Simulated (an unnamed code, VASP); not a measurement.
# BaMgPF: VASP beside the unnamed code

```
Ba P Mg F
1.0
     4.33386    0.00000    0.00000
     0.00000    4.33386    0.00000
     0.00000    0.00000    9.57329
Ba P Mg F
2 2 2 2
Direct
  0.50000 0.00000 0.16055
  0.00000 0.50000 0.83945
  0.50000 0.00000 0.65313
  0.00000 0.50000 0.34687
  0.50000 0.50000 0.50000
  0.00000 0.00000 0.50000
  0.50000 0.50000 0.00000
  0.00000 0.00000 0.00000
```

Alike in both runs: functional PBE; k mesh 6 × 6 × 4; occupations gaussian, width 0.02 eV; no spin polarisation.

The unnamed code relaxed the structure, and its values are those at the end. VASP's run is a single point on that final structure, the one shown.

|  | VASP | unnamed code |
| --- | --- | --- |
| version | VASP 6.6.1 | unnamed code |
| potentials or method | VASP PAW PBE potentials, release 64 (Ba_sv, P, Mg_sv, F) | scalar-relativistic, plane waves, PAW |
| plane-wave cutoff (eV) | 840 | 420 |
| valence electrons in the cell | 64 | 64 |

VASP gave:

- gap on the k mesh at the Fermi level (eV): 1.76
- least direct gap on the mesh (eV): 1.76
- pressure (GPa): 0.6
- rms of the force components (eV/Å): 0.037

**Question.** Which values does the unnamed code return?

**Answer.** gap on the k mesh at the Fermi level (eV): 1.78; least direct gap on the mesh (eV): 1.78; pressure (GPa): 0.0; rms of the force components (eV/Å): 0.000.

Neither program's run includes spin-orbit coupling.

Time and hardware:

- unnamed code: 28 s of wall time on 4 threads of an Arm Neoverse V2, started by `dft run input.yaml --threads 4 --pin off --max-ram 10240MiB --backend cpu --events-out ev --progress --plain --runs-dir out`.

Each time is that of a single run on a shared host, so it is rough. The unnamed code's time covers its whole relaxation, of 7 steps. The unnamed code was a development build. These times show the scale of the cost.
